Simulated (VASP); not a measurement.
# ZrC4 (P6/mmm) in VASP: a series of runs

Runs on ZrC4. Level: PBE. Tasks: single point, relaxation of cell and atoms.

All numbers are computed with VASP 6.6.1; they aren't measurements. Logs are shortened: lines on timing, memory, paths and dates and some standing lists are left out, and cuts for length are marked.

### 1 The cell of the first run

The structure is hexagonal, space group P6/mmm (No. 191). The conventional cell has a = 3.786 Å, b = 3.786 Å, c = 4.257 Å, α = 90.00°, β = 90.00°, γ = 120.00°. Zr (site symmetry 6/mmm) has 14 C at 2.13 to 2.85 Å within 2.9 Å. Within 2.5 Å of C (site symmetry mmm) lie 6 C at 1.89 Å. C (site symmetry 6/mmm) has 6 C at 1.89 Å and 2 Zr at 2.13 Å within 2.5 Å.

The cell was generated, and may not be a known phase.

### 2 Single point, PBE

INCAR

```
ALGO = Normal
EDIFF = 1E-6
ENCUT = 520
GGA = PE
ISIF = 2
ISMEAR = 0
LASPH = T
LCHARG = F
LREAL = F
LWAVE = F
NBANDS = 22
NELM = 100
PREC = Accurate
SIGMA = 0.1
```

KPOINTS

```
k-points
0
Gamma
  12 12 10
```

POSCAR

```
ZrC4
1.0
    3.7861036072      0.0000000000      0.0000000000
   -1.8930518036      3.2788619052      0.0000000000
    0.0000000000      0.0000000000      4.2571926999
Zr C
1 4
Direct
    0.0000000000      0.0000000000      0.5000000000
    0.5000000000      0.0000000000      0.0000000000
    0.0000000000      0.5000000000      0.0000000000
    0.5000000000      0.5000000000      0.0000000000
    0.0000000000      0.0000000000      0.0000000000
```

Potentials or basis: VASP PAW PBE potentials, release 64 (Zr_sv, C).

Command:

```bash
$ cat potpaw_PBE.64/Zr_sv/POTCAR potpaw_PBE.64/C/POTCAR > POTCAR
$ mpirun -np 1 vasp_std > vasp.out
```

OUTCAR:

```text
EDIFF = 1E-6
   ENCUT = 520
   GGA = PE
   ISIF = 2
   ISMEAR = 0
   LASPH = T
   LREAL = F
   NELM = 100
   PREC = Accurate

 ion  position               nearest neighbor table
   1  0.000  0.000  0.500-   5 2.13   5 2.13   2 2.85   2 2.85   2 2.85   2 2.85   4 2.85   3 2.85
                             3 2.85   3 2.85   4 2.85   3 2.85   4 2.85   4 2.85
   2  0.500  0.000  0.000-   5 1.89   5 1.89   3 1.89   4 1.89   4 1.89   3 1.89   1 2.85   1 2.85
                             1 2.85   1 2.85
   3  0.000  0.500  0.000-   4 1.89   4 1.89   5 1.89   5 1.89   2 1.89   2 1.89   1 2.85   1 2.85
                             1 2.85   1 2.85
   4  0.500  0.500  0.000-   3 1.89   3 1.89   5 1.89   2 1.89   2 1.89   5 1.89   1 2.85   1 2.85
                             1 2.85   1 2.85
   5  0.000  0.000  0.000-   2 1.89   2 1.89   4 1.89   3 1.89   3 1.89   4 1.89   1 2.13   1 2.13

  LATTYP: Found a hexagonal cell.
 ALAT       =     3.7861036072
 C/A-ratio  =     1.1244258324

  Lattice vectors:

 A1 = (   3.7861036072,   0.0000000000,   0.0000000000)
 A2 = (  -1.8930518036,   3.2788619052,   0.0000000000)
 A3 = (   0.0000000000,   0.0000000000,   4.2571926999)

Analysis of symmetry for initial positions (statically):
=====================================================================
 Subroutine PRICEL returns:
 Original cell was already a primitive cell.

 Routine SETGRP: Setting up the symmetry group for a
 hexagonal supercell.

 Subroutine GETGRP returns: Found 24 space group operations
 (whereof 24 operations were pure point group operations)
 out of a pool of 24 trial point group operations.

The static configuration has the point symmetry D_6h.

Analysis of symmetry for dynamics (positions and initial velocities):
=====================================================================
 Subroutine PRICEL returns:
 Original cell was already a primitive cell.

 Routine SETGRP: Setting up the symmetry group for a
 hexagonal supercell.

 Subroutine GETGRP returns: Found 24 space group operations
 (whereof 24 operations were pure point group operations)
 out of a pool of 24 trial point group operations.

The dynamic configuration has the point symmetry D_6h.

 Subroutine INISYM returns: Found 24 space group operations
 (whereof 24 operations are pure point group operations),
 and found     1 'primitive' translations

----------------------------------------------------------------------------------------

                                     Primitive cell

  volume of cell :      52.8493

  direct lattice vectors                    reciprocal lattice vectors
     3.786103607  0.000000000  0.000000000     0.264123781  0.152491936  0.000000000
    -1.893051804  3.278861905  0.000000000     0.000000000  0.304983872  0.000000000
     0.000000000  0.000000000  4.257192700     0.000000000  0.000000000  0.234896579

  length of vectors
     3.786103607  3.786103607  4.257192700     0.304983872  0.304983872  0.234896579

  position of ions in fractional coordinates (direct lattice)
     0.000000000  0.000000000  0.500000000
     0.500000000  0.000000000  0.000000000
     1.000000000  0.500000000  0.000000000
     0.500000000  0.500000000  0.000000000
     0.000000000  0.000000000  0.000000000

  ion indices of the primitive-cell ions
   primitive index   ion index
                 1           1
                 2           2
                 3           3
                 4           4
                 5           5

----------------------------------------------------------------------------------------

 KPOINTS: k-points

Automatic generation of k-mesh.
 Grid dimensions read from file:
 generate k-points for:   12   12   10

 Generating k-lattice:

  Cartesian coordinates                     Fractional coordinates (reciprocal lattice)
     0.022010315  0.012707661  0.000000000     0.083333333 -0.000000000  0.000000000
     0.000000000  0.025415323  0.000000000     0.000000000  0.083333333  0.000000000
     0.000000000  0.000000000  0.023489658     0.000000000  0.000000000  0.100000000

  Length of vectors
     0.025415323  0.025415323  0.023489658

  Shift w.r.t. Gamma in fractional coordinates (k-lattice)
     0.000000000  0.000000000  0.000000000

 Subroutine IBZKPT returns following result:
 ===========================================

 Found    114 irreducible k-points:

 Following reciprocal coordinates:
            Coordinates               Weight
  0.000000  0.000000  0.000000      1.000000
  0.083333  0.000000  0.000000      6.000000
  0.166667 -0.000000  0.000000      6.000000
  0.250000 -0.000000  0.000000      6.000000
  0.333333  0.000000  0.000000      6.000000
  0.416667  0.000000  0.000000      6.000000
[... 16 lines left out ...]
  0.250000 -0.000000  0.100000     12.000000
  0.333333  0.000000  0.100000     12.000000
 [... further k-points ...]
   k-points           NKPTS =    114   k-points in BZ     NKDIM =    114   number of bands    NBANDS=     22
   number of dos      NEDOS =    301   number of ions     NIONS =      5
   total plane-waves  NPLWV =  25088
   dimension x,y,z NGX =    28 NGY =   28 NGZ =   32
   dimension x,y,z NGXF=    56 NGYF=   56 NGZF=   64
   ions per type =               1   4
   NGX,Y,Z   is equivalent  to a cutoff of  12.29, 12.29, 12.50 a.u.
   NGXF,Y,Z  is equivalent  to a cutoff of  24.59, 24.59, 24.99 a.u.
 SYSTEM =  unknown system
   PREC   = accura    normal or accurate (medium, high low for compatibility)
   ISTART =      0    job   : 0-new  1-cont  2-samecut
   ICHARG =      2    charge: 1-file 2-atom 10-const
   ISPIN  =      1    spin polarized calculation?
   LNONCOLLINEAR =      F non collinear calculations
   LSORBIT =      F    spin-orbit coupling
   LASPH  =      T    aspherical Exc in radial PAW
   ENCUT  =  520.0 eV  38.22 Ry    6.18 a.u.   7.04  7.04  7.92*2*pi/ulx,y,z
   NELM   =    100;   NELMIN=  2; NELMDL= -5     # of ELM steps
   EDIFF  = 0.1E-05   stopping-criterion for ELM
   LREAL  =      F    real-space projection
   EDIFFG = 0.1E-04   stopping-criterion for IOM
   NSW    =      0    number of steps for IOM
   IBRION =     -1    ionic relax: 0-MD 1-quasi-New 2-CG
   NFREE  =      0    steps in history (QN), initial steepest desc. (CG)
   ISIF   =      2    stress and relaxation
   ISYM   =      2    0-nonsym 1-usesym 2-fastsym
   POTIM  = 0.5000    time-step for ionic-motion
   TEBEG  =    0.0;   TEEND  =   0.0 temperature during run
   PSTRESS=    0.0 pullay stress
   NELECT =      28.0000    total number of electrons
   NUPDOWN=      -1.0000    fix difference up-down
   EMIN   =  10.00;   EMAX   =-10.00  energy-range for DOS
   EFERMI =   0.00;   METHOD = LEGACY
   ISMEAR =     0;   SIGMA  =   0.10  broadening in eV -4-tet -1-fermi 0-gaus
   EFERMI_NEDOS =   21; number of points for ismear=-14 and -15
   IALGO  =     38    algorithm
   IMIX   =      4    mixing-type and parameters
     AMIX     =   0.40;   BMIX     =  1.00
     AMIX_MAG =   1.60;   BMIX_MAG =  1.00
  volume/ion in A,a.u.               =      10.57        71.33
  Fermi-wavevector in a.u.,A,eV,Ry     =   1.324691  2.503303 23.875582  1.754806
  Thomas-Fermi vector in A             =   2.454207
   LORBIT       =      0    0 simple, 1 ext, 2 COOP (PROOUT), +10 PAW based schemes
   GGA     = PE    functional components
   LHFCALC =     F    Hartree Fock is set to
   AEXX    =    0.0000 exact exchange contribution
   IVDW    =     0    specifies the selected vdW correction
   LEPSILON=     F    determine dielectric tensor
   LRPA    =     F    only Hartree local field effects (RPA)
 non-spin polarized calculation
 Gauss-broadening in eV      SIGMA  =   0.10
  energy-cutoff  :      520.00
  volume of cell :       52.85
 maximum number of plane-waves:      1439
   NGX = 15   NGY = 15   NGZ = 15

 number of electron      28.0000000 magnetization

 Free energy of the ion-electron system (eV)
  ---------------------------------------------------
  ext. energy  EPLUGINS =         0.00000000
  ---------------------------------------------------
  free energy    TOTEN  =       -31.46393536 eV

  energy without entropy =      -31.45169746  energy(sigma->0) =      -31.45781641

 E-fermi :   8.3402     XC(G=0): -11.5978

 val. band max:        8.3307394925   @ k =   0.3333   0.0000   0.0000
 cond. band min:       8.3546403519   @ k =   0.4167   0.1667   0.2000
 fundamental gap:      0.0239008595
 Fermi energy:         8.3402494909

 k-point     1 :       0.0000    0.0000    0.0000
  band No.  band energies     occupation
      1     -41.1269      2.00000
      2     -19.3014      2.00000
      3     -19.1281      2.00000
      4     -19.1281      2.00000
      5     -10.1864      2.00000
      6      -0.5003      2.00000
[... 14 lines left out ...]
     21      14.7387      0.00000
     22      15.6225      0.00000

 k-point     2 :       0.0833    0.0000    0.0000
  band No.  band energies     occupation
      1     -41.1262      2.00000
      2     -19.2996      2.00000
      3     -19.1383      2.00000
      4     -19.1305      2.00000
      5     -10.1075      2.00000
      6      -1.3520      2.00000
[... 14 lines left out ...]
     21      14.4637      0.00000
     22      15.2575      0.00000

 k-point     3 :       0.1667   -0.0000    0.0000
  band No.  band energies     occupation
      1     -41.1243      2.00000
      2     -19.2946      2.00000
      3     -19.1661      2.00000
      4     -19.1371      2.00000
      5      -9.8717      2.00000
      6      -2.7167      2.00000
[... 14 lines left out ...]
     21      13.7642      0.00000
     22      14.3392      0.00000
[... 476 lines left out ...]
 k-point    23 :       0.2500   -0.0000    0.1000
  band No.  band energies     occupation
      1     -41.1215      2.00000
      2     -19.2998      2.00000
      3     -19.2025      2.00000
      4     -19.1452      2.00000
      5      -9.4313      2.00000
      6      -4.0486      2.00000
[... 14 lines left out ...]
     21      12.7895      0.00000
     22      13.0572      0.00000

 k-point    24 :       0.3333    0.0000    0.1000
  band No.  band energies     occupation
      1     -41.1188      2.00000
      2     -19.2924      2.00000
      3     -19.2395      2.00000
      4     -19.1542      2.00000
      5      -8.8972      2.00000
      6      -5.2775      2.00000
[... 14 lines left out ...]
     21      12.2305      0.00000
     22      12.3473      0.00000

 [... further k-points ...]

------------------------ aborting loop because EDIFF is reached ----------------------------------------

  FORCE on cell =-STRESS in cart. coord.  units (eV):
  Direction    XX          YY          ZZ          XY          YZ          ZX
  --------------------------------------------------------------------------------------
  -------------------------------------------------------------------------------------
  Total        0.0194517      0.0194517      0.0810966      0.0000000      0.0000000      0.0000000
  in kB        0.5896972      0.5896972      2.4585219      0.0000000      0.0000000      0.0000000
  external PRESSURE =       1.2126388 kB  Pullay stress =       0.0000000 kB

 VOLUME and BASIS-vectors are now :
 -----------------------------------------------------------------------------
  energy-cutoff  :      520.00
  volume of cell :       52.85
      direct lattice vectors                 reciprocal lattice vectors
     3.786103607  0.000000000  0.000000000     0.264123781  0.152491936  0.000000000
    -1.893051804  3.278861905  0.000000000     0.000000000  0.304983872  0.000000000
     0.000000000  0.000000000  4.257192700     0.000000000  0.000000000  0.234896579

 POSITION                                       TOTAL-FORCE (eV/Angst)
 -----------------------------------------------------------------------------------
      0.00000      0.00000      2.12860         0.000000      0.000000      0.000000
      1.89305      0.00000      0.00000         0.000000      0.000000      0.000000
     -0.94653      1.63943      0.00000        -0.000000      0.000000      0.000000
      0.94653      1.63943      0.00000        -0.000000      0.000000      0.000000
      0.00000      0.00000      0.00000         0.000000      0.000000      0.000000
 -----------------------------------------------------------------------------------
    total drift:                               -0.000000     -0.000000     -0.000000

  FREE ENERGIE OF THE ION-ELECTRON SYSTEM (eV)
  ---------------------------------------------------
  free  energy   TOTEN  =       -31.4639353572 eV

  energy  without entropy=      -31.4516974606  energy(sigma->0) =      -31.45781641
```

Run time: 63 s. Hardware: 1 thread of AMD EPYC 9R45 (Zen 5), shared host; peak memory 0.22 GiB.

What came out:

| Quantity | Value |
| --- | --- |
| Free energy | -31.4639 eV |
| Pressure | 0.1 GPa |
| Band gap on the k mesh | zero (bands 14 and 15 overlap by 2.16 eV) |

Stress tensor (GPa, compression positive):
```
0.06 0.00 0.00
0.00 0.06 0.00
0.00 0.00 0.25
```

(Part 1 of 2 ends here.)

The gap in the log of VASP goes by the Fermi energy; the results here count the filled bands.